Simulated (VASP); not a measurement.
A run of VASP 6.6.1 is set up as follows.

The input POSCAR:

```
BAu
1.0
    2.9167110000      0.0000000000      0.0000000000
    0.0000000000      2.9167110000      0.0000000000
    0.0000000000      0.0000000000      2.9167110000
Au B
1 1
Direct
    0.5000000000      0.5000000000      0.5000000000
    0.0000000000      0.0000000000      0.0000000000
```

File INCAR.step1:

```
ALGO = Normal
EDIFF = 1E-5
EDIFFG = -0.005
ENCUT = 550
GGA = PE
GGA_COMPAT = F
IBRION = 2
ISIF = 3
ISMEAR = -1
LASPH = T
LCHARG = F
LREAL = F
LWAVE = T
NELM = 120
NELMIN = 4
NSW = 100
PREC = Accurate
SIGMA = 0.1
```

Contents of INCAR.step2:

```
ALGO = Normal
EDIFF = 1E-7
EDIFFG = -0.03
ENCUT = 550
GGA_COMPAT = F
IBRION = 2
ISIF = 3
ISMEAR = -1
ISTART = 1
LASPH = T
LCHARG = F
LMIXTAU = T
LREAL = F
LWAVE = F
METAGGA = R2SCAN
NELM = 120
NELMIN = 4
NSW = 80
PREC = Accurate
SIGMA = 0.1
```

KPOINTS

```
k-points
0
Gamma
  11 11 11
```

Potentials or basis: VASP PAW PBE potentials, release 64 (Au, B).

Launch:

```bash
$ cat potpaw_PBE.64/Au/POTCAR potpaw_PBE.64/B/POTCAR > POTCAR
$ cp INCAR.step1 INCAR
$ mpirun -np 1 vasp_std > vasp.out
$ cp INCAR.step2 INCAR
$ mpirun -np 1 vasp_std > vasp.out
```

(1) What does it give for the space group after relaxing (to 0.1 Å)?

(2) Predict the band gap on the k mesh.

(3) Estimate the relaxed cell.

(4) What does it give for the relaxed volume?

Answers

(1) Pm-3m (No. 221).

(2) zero (bands 7 and 8 overlap by 2.30 eV).

(3) a = 2.912 Å, b = 2.912 Å, c = 2.912 Å, α = 90.00°, β = 90.00°, γ = 90.00°.

(4) 12.35 Å³/atom.

Caveat: the PAW data sets were made with another functional, which shifts forces and pressure a little; spin-orbit coupling is left out, which moves the levels of the heavy elements.

Timing: the r2SCAN cell relaxation behind this (2 atoms in its input) took 76 s of wall time on one MPI rank of Intel Xeon 8481C. The host was shared with other jobs, which can slow a run.
